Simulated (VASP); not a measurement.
# LiBe16 (a cell with a defect) in VASP: notebook

The runs below take LiBe16 (a cell with a defect) through single point, with PBE.

Program: VASP 6.6.1. These are calculated values, not measurements. Logs are shortened: lines on timing, memory, paths and dates and some standing lists are left out, and cuts for length are marked.

## Step 1: The cell of the first run

The cell holds a defect, 17 atoms: a = 4.580 Å, b = 3.966 Å, c = 7.177 Å, α = 90.00°, β = 90.00°, γ = 90.00°.

## Step 2: Single point, PBE

File INCAR:

```
SYSTEM = LiBe16
PREC     = Accurate       ! precision mode
ENCUT    = 520            ! plane-wave cutoff, eV
EDIFF    = 1E-7           ! SCF threshold, eV
ISMEAR   = 0              ! smearing method
SIGMA    = 0.1            ! smearing width, eV
LREAL    = Auto         
LASPH    = .TRUE.         ! aspherical terms in the spheres
NELM     = 100            ! most SCF steps
ALGO     = Normal         ! electronic algorithm
ISIF     = 2              ! what is computed and relaxed
LWAVE    = .FALSE.        ! write WAVECAR
LCHARG   = .FALSE.        ! write CHGCAR
GGA      = PE             ! functional
NBANDS   = 32             ! bands
```

File KPOINTS:

```
regular mesh
0
G
  4 4 3
  0 0 0
```

File POSCAR:

```
LiBe16
1.0
   -2.2900000000     -3.9663960000      0.0000000000
    3.4350000000     -1.9831980000      0.0000000000
    0.0000000000      0.0000000000      7.1768600000
Be Li
16 1
Direct
    0.7412834407      0.4893385966     -0.0014333566
    0.5103751243      0.2983994278      0.2431966069
    0.7417228630      0.4889412973      0.4883545172
    0.5744808075      0.2919540172      0.7436525166
    0.5120799664     -0.0162797313     -0.0018322776
    0.2664480723      0.7841549012      0.2427210507
    0.5116590968     -0.0162901509      0.4878136121
    0.1892596900      1.1106435779      0.7422555268
    0.2553326473      0.4283160880     -0.0028118146
    0.0079871905      0.2904907325      0.2430781707
    0.2551561722      0.4286342458      0.4889830650
   -0.0232629856      0.4972500038      0.7438173519
    0.0168360864     -0.0722658987     -0.0039355651
    0.7623921114      0.8056628632      0.2430004208
    0.0169427289     -0.0723132899      0.4888906848
    0.7819029460      0.8910074953      0.7424217555
    0.3763154484      0.7017675042      0.7430982352
```

Potentials or basis: VASP PAW PBE potentials, release 64 (Be, Li_sv).

Run with:

```sh
$ cat potpaw_PBE.64/Be/POTCAR potpaw_PBE.64/Li_sv/POTCAR > POTCAR
$ mpirun -np 1 vasp_std > vasp.out
```

OUTCAR:

```text
SYSTEM = LiBe16
   PREC = Accurate
   ENCUT = 520
   EDIFF = 1E-7
   ISMEAR = 0
   LREAL = Auto
   LASPH = .TRUE.
   NELM = 100
   ISIF = 2
   GGA = PE

 ion  position               nearest neighbor table
   1  0.741  0.489  0.999-  12 2.12   4 2.13  13 2.15  14 2.16   2 2.19   5 2.22   9 2.24   5 2.26
                            10 2.28   9 2.37
   2  0.510  0.298  0.243-   7 2.15   5 2.16  11 2.18   9 2.18   1 2.19   3 2.19   6 2.23  14 2.27
                            10 2.28  10 2.30  14 2.32   6 2.33
   3  0.742  0.489  0.488-  12 2.13   4 2.13  15 2.15  14 2.17   2 2.19   7 2.23  11 2.24   7 2.26
                            10 2.28  11 2.36
   4  0.574  0.292  0.744-  16 1.85  17 1.86   8 1.91  12 2.01   1 2.13   3 2.13   5 2.22   7 2.22

   5  0.512  0.984  0.998-   9 2.12   2 2.16  14 2.21   4 2.22   1 2.22   6 2.23  17 2.23  16 2.24
                             1 2.26  13 2.28  13 2.32
   6  0.266  0.784  0.243-  15 2.18  13 2.18   2 2.23   5 2.23   7 2.23   9 2.26  11 2.26  14 2.27
                            10 2.29  14 2.31   2 2.33  10 2.33
   7  0.512  0.984  0.488-  11 2.12   2 2.15  14 2.21   4 2.22   3 2.23   6 2.23  17 2.23  16 2.24
                             3 2.26  15 2.28  15 2.32
   8  0.189  0.111  0.742-  12 1.82  17 1.83   4 1.91  16 2.06  15 2.11  13 2.11  11 2.23   9 2.24
[... 9 lines left out ...]
  13  0.017  0.928  0.996-   8 2.11  16 2.12   1 2.15  14 2.18   6 2.18   9 2.26   9 2.27   5 2.28
                            10 2.28   5 2.32
  14  0.762  0.806  0.243-   1 2.16   3 2.17  15 2.17  13 2.18   5 2.21   7 2.21  10 2.23   2 2.27
                             6 2.27   6 2.31   2 2.32  10 2.33
  15  0.017  0.928  0.489-   8 2.11  16 2.12   3 2.15  14 2.17   6 2.18  11 2.26  11 2.27   7 2.28
                            10 2.28   7 2.32
  16  0.782  0.891  0.742-  12 1.80   4 1.85  17 2.00   8 2.06  15 2.12  13 2.12   7 2.24   5 2.24

  17  0.376  0.702  0.743-   8 1.83   4 1.86  12 2.00  16 2.00  11 2.19   9 2.19   5 2.23   7 2.23

  LATTYP: Found a simple orthorhombic cell.
 ALAT       =     3.9663962620
 B/A-ratio  =     1.1547004875
 C/A-ratio  =     1.8094157835

  Lattice vectors:

 A1 = (  -3.4350000000,   1.9831980000,   0.0000000000)
 A2 = (  -2.2900000000,  -3.9663960000,   0.0000000000)
 A3 = (   0.0000000000,   0.0000000000,   7.1768600000)

Analysis of symmetry for initial positions (statically):
=====================================================================
 Subroutine PRICEL returns:
 Original cell was already a primitive cell.

 Routine SETGRP: Setting up the symmetry group for a
 simple orthorhombic supercell.

 Subroutine GETGRP returns: Found  1 space group operations
 (whereof  1 operations were pure point group operations)
 out of a pool of  8 trial point group operations.

The static configuration has the point symmetry C_1 .

Analysis of symmetry for dynamics (positions and initial velocities):
=====================================================================
 Subroutine PRICEL returns:
 Original cell was already a primitive cell.

 Routine SETGRP: Setting up the symmetry group for a
 simple orthorhombic supercell.

 Subroutine GETGRP returns: Found  1 space group operations
 (whereof  1 operations were pure point group operations)
 out of a pool of  8 trial point group operations.

The dynamic configuration has the point symmetry C_1 .

 Subroutine INISYM returns: Found  1 space group operations
 (whereof  1 operations are pure point group operations),
 and found     1 'primitive' translations

----------------------------------------------------------------------------------------

                                     Primitive cell

  volume of cell :     130.3755

  direct lattice vectors                    reciprocal lattice vectors
    -2.290000000 -3.966396000  0.000000000    -0.109170306 -0.189088533  0.000000000
     3.435000000 -1.983198000  0.000000000     0.218340611 -0.126059022  0.000000000
     0.000000000  0.000000000  7.176860000     0.000000000  0.000000000  0.139336702

  length of vectors
     4.579999697  3.966396262  7.176860000     0.218340626  0.252118027  0.139336702

  position of ions in fractional coordinates (direct lattice)
     0.741283441  0.489338597  0.998566643
     0.510375124  0.298399428  0.243196607
     0.741722863  0.488941297  0.488354517
     0.574480808  0.291954017  0.743652517
     0.512079966  0.983720269  0.998167722
     0.266448072  0.784154901  0.242721051
[... 9 lines left out ...]
     0.781902946  0.891007495  0.742421755
     0.376315448  0.701767504  0.743098235

  ion indices of the primitive-cell ions
   primitive index   ion index
                 1           1
                 2           2
                 3           3
                 4           4
                 5           5
                 6           6
[... 9 lines left out ...]
                16          16
                17          17

----------------------------------------------------------------------------------------

 KPOINTS: regular mesh

Automatic generation of k-mesh.
 Grid dimensions read from file:
 generate k-points for:    4    4    3

 Generating k-lattice:

  Cartesian coordinates                     Fractional coordinates (reciprocal lattice)
    -0.027292576 -0.047272133  0.000000000     0.250000000  0.000000000  0.000000000
     0.054585153 -0.031514755  0.000000000     0.000000000  0.250000000  0.000000000
     0.000000000  0.000000000  0.046445567     0.000000000  0.000000000  0.333333333

  Length of vectors
     0.054585156  0.063029507  0.046445567

  Shift w.r.t. Gamma in fractional coordinates (k-lattice)
     0.000000000  0.000000000  0.000000000

 Subroutine IBZKPT returns following result:
 ===========================================

 Found     26 irreducible k-points:

 Following reciprocal coordinates:
            Coordinates               Weight
  0.000000  0.000000  0.000000      1.000000
  0.250000  0.000000  0.000000      2.000000
  0.500000  0.000000  0.000000      1.000000
  0.000000  0.250000  0.000000      2.000000
  0.250000  0.250000  0.000000      2.000000
 -0.250000  0.250000  0.000000      2.000000
[... 16 lines left out ...]
  0.000000  0.500000  0.333333      2.000000
  0.250000  0.500000  0.333333      2.000000
 [... further k-points ...]
   k-points           NKPTS =     26   k-points in BZ     NKDIM =     26   number of bands    NBANDS=     32
   number of dos      NEDOS =    301   number of ions     NIONS =     17
   total plane-waves  NPLWV =  58320
   dimension x,y,z NGX =    36 NGY =   30 NGZ =   54
   dimension x,y,z NGXF=    72 NGYF=   60 NGZF=  108
   ions per type =              16   1
   NGX,Y,Z   is equivalent  to a cutoff of  13.07, 12.57, 12.51 a.u.
   NGXF,Y,Z  is equivalent  to a cutoff of  26.13, 25.15, 25.02 a.u.
 SYSTEM =  LiBe16
   PREC   = accura    normal or accurate (medium, high low for compatibility)
   ISTART =      0    job   : 0-new  1-cont  2-samecut
   ICHARG =      2    charge: 1-file 2-atom 10-const
   ISPIN  =      1    spin polarized calculation?
   LNONCOLLINEAR =      F non collinear calculations
   LSORBIT =      F    spin-orbit coupling
   LASPH  =      T    aspherical Exc in radial PAW
   ENCUT  =  520.0 eV  38.22 Ry    6.18 a.u.   8.52  7.37 13.34*2*pi/ulx,y,z
   NELM   =    100;   NELMIN=  2; NELMDL= -5     # of ELM steps
   EDIFF  = 0.1E-06   stopping-criterion for ELM
   LREAL  =      T    real-space projection
   EDIFFG = 0.1E-05   stopping-criterion for IOM
   NSW    =      0    number of steps for IOM
   IBRION =     -1    ionic relax: 0-MD 1-quasi-New 2-CG
   NFREE  =      0    steps in history (QN), initial steepest desc. (CG)
   ISIF   =      2    stress and relaxation
   ISYM   =      2    0-nonsym 1-usesym 2-fastsym
   POTIM  = 0.5000    time-step for ionic-motion
   TEBEG  =    0.0;   TEEND  =   0.0 temperature during run
   PSTRESS=    0.0 pullay stress
   NELECT =      35.0000    total number of electrons
   NUPDOWN=      -1.0000    fix difference up-down
   EMIN   =  10.00;   EMAX   =-10.00  energy-range for DOS
   EFERMI =   0.00;   METHOD = LEGACY
   ISMEAR =     0;   SIGMA  =   0.10  broadening in eV -4-tet -1-fermi 0-gaus
   EFERMI_NEDOS =   21; number of points for ismear=-14 and -15
   IALGO  =     38    algorithm
   IMIX   =      4    mixing-type and parameters
     AMIX     =   0.40;   BMIX     =  1.00
     AMIX_MAG =   1.60;   BMIX_MAG =  1.00
  volume/ion in A,a.u.               =       7.67        51.75
  Fermi-wavevector in a.u.,A,eV,Ry     =   1.056085  1.995711 15.174786  1.115315
  Thomas-Fermi vector in A             =   2.191307
   LORBIT       =      0    0 simple, 1 ext, 2 COOP (PROOUT), +10 PAW based schemes
   GGA     = PE    functional components
   LHFCALC =     F    Hartree Fock is set to
   AEXX    =    0.0000 exact exchange contribution
   IVDW    =     0    specifies the selected vdW correction
   LEPSILON=     F    determine dielectric tensor
   LRPA    =     F    only Hartree local field effects (RPA)
 non-spin polarized calculation
 Gauss-broadening in eV      SIGMA  =   0.10
  energy-cutoff  :      520.00
  volume of cell :      130.38
 maximum number of plane-waves:      3529
 NGX is ok and might be reduce to    36

 number of electron      34.9999999 magnetization

 Free energy of the ion-electron system (eV)
  ---------------------------------------------------
  ext. energy  EPLUGINS =         0.00000000
  ---------------------------------------------------
  free energy    TOTEN  =       -57.51287399 eV

  energy without entropy =      -57.49435435  energy(sigma->0) =      -57.50361417

 E-fermi :   7.2742     XC(G=0): -10.6558

 val. band max:        7.2664957173   @ k =   0.0000   0.5000   0.3333
 cond. band min:       7.2929467173   @ k =   0.2500   0.2500   0.0000
 fundamental gap:      0.0264510000
 Fermi energy:         7.2741781745

 k-point     1 :       0.0000    0.0000    0.0000
  band No.  band energies     occupation
      1     -38.8813      2.00000
      2      -4.0518      2.00000
      3      -2.1114      2.00000
      4      -1.8824      2.00000
      5       0.9819      2.00000
      6       1.1275      2.00000
[... 757 lines left out ...]
     28      13.3220      0.00000
     29      13.4243      0.00000

 [... further k-points ...]

 [bands above 29 left out]

------------------------ aborting loop because EDIFF is reached ----------------------------------------

  FORCE on cell =-STRESS in cart. coord.  units (eV):
  Direction    XX          YY          ZZ          XY          YZ          ZX
  --------------------------------------------------------------------------------------
  -------------------------------------------------------------------------------------
  Total       18.7130310      7.1400927      2.5194996     -0.5348028      0.0037936      0.0090184
  in kB      229.9633871     87.7441984     30.9619894     -6.5721612      0.0466199      0.1108266
  external PRESSURE =     116.2231916 kB  Pullay stress =       0.0000000 kB

 VOLUME and BASIS-vectors are now :
 -----------------------------------------------------------------------------
  energy-cutoff  :      520.00
  volume of cell :      130.38
      direct lattice vectors                 reciprocal lattice vectors
    -2.290000000 -3.966396000  0.000000000    -0.109170306 -0.189088533  0.000000000
     3.435000000 -1.983198000  0.000000000     0.218340611 -0.126059022  0.000000000
     0.000000000  0.000000000  7.176860000     0.000000000  0.000000000  0.139336702

 POSITION                                       TOTAL-FORCE (eV/Angst)
 -----------------------------------------------------------------------------------
     -0.01666     -3.91068      7.16657        -0.004278     -0.002299      0.001777
     -0.14376     -2.61613      1.74539        -0.003943     -0.001085     -0.000369
     -0.01903     -3.91163      3.50485        -0.000957      0.001192     -0.003073
     -0.31270     -2.85762      5.33709        -0.015784      0.004814     -0.006760
      2.20642     -3.98202      7.16371        -0.002911     -0.001058      0.002692
      2.08341     -2.61197      1.74197         0.001626     -0.003072      0.003916
[... 9 lines left out ...]
      1.27005     -4.86838      5.32826         0.010782     -0.011503      0.000901
      1.54881     -2.88436      5.33311        -0.009674      0.001403     -0.004747
 -----------------------------------------------------------------------------------
    total drift:                               -0.009420      0.004414     -0.004064

  FREE ENERGIE OF THE ION-ELECTRON SYSTEM (eV)
  ---------------------------------------------------
  free  energy   TOTEN  =       -57.5128739934 eV

  energy  without entropy=      -57.4943543490  energy(sigma->0) =      -57.50361417
```

Run time: 99 s. Hardware: 1 thread of Intel Xeon 6975P-C (Granite Rapids), shared host; peak memory 0.25 GiB.

Results:

```
Free energy            : -57.5129 eV
Largest force          : 0.018 eV/Å
Band gap on the k mesh : zero (an odd number of electrons rules out a gap without spin polarisation)
```

Forces in eV/Å, atoms in the order of the input:
```
Be  -0.004 -0.002  0.002
Be  -0.004 -0.001  0.000
Be  -0.001  0.001 -0.003
Be  -0.016  0.005 -0.007
Be  -0.003 -0.001  0.003
Be   0.002 -0.003  0.004
Be  -0.006 -0.003  0.006
Be   0.014  0.001  0.005
Be   0.005  0.006  0.001
Be   0.006  0.003 -0.004
Be   0.006  0.001 -0.008
Be  -0.008  0.011 -0.002
Be   0.002 -0.001  0.007
Be   0.003 -0.003  0.000
Be   0.003 -0.003  0.001
Be   0.011 -0.012  0.001
Li  -0.010  0.001 -0.005
```

Levels at points of the mesh, in eV from the Fermi level:
```tsv
k point	band 14	band 15	band 16	band 17	band 18	band 19	band 20	band 21
(0.00, 0.00, 0.00)	-3.35	-3.33	-1.39	0.06	0.29	0.50	0.94	1.24
(0.50, 0.00, 0.00)	-2.32	-2.22	-1.84	-1.55	-0.10	0.24	0.26	0.68
(0.00, 0.50, 0.00)	-3.52	-3.10	-2.62	-2.40	-0.50	0.65	1.18	1.24
(0.50, 0.50, 0.00)	-1.24	-1.13	-0.63	-0.07	0.14	0.49	0.53	1.29
```

Caveat: the k points lie up to 0.40 Å⁻¹ apart, too coarse for converged energies and pressures of a metal; the cutoff is under 1.25 times the usual one of these potentials, so pressure, stress and relaxed cells hold a basis-set (Pulay) error.

(Continued in part 2 of 2.)

The gap in the log of VASP goes by the Fermi energy; the results here count the filled bands.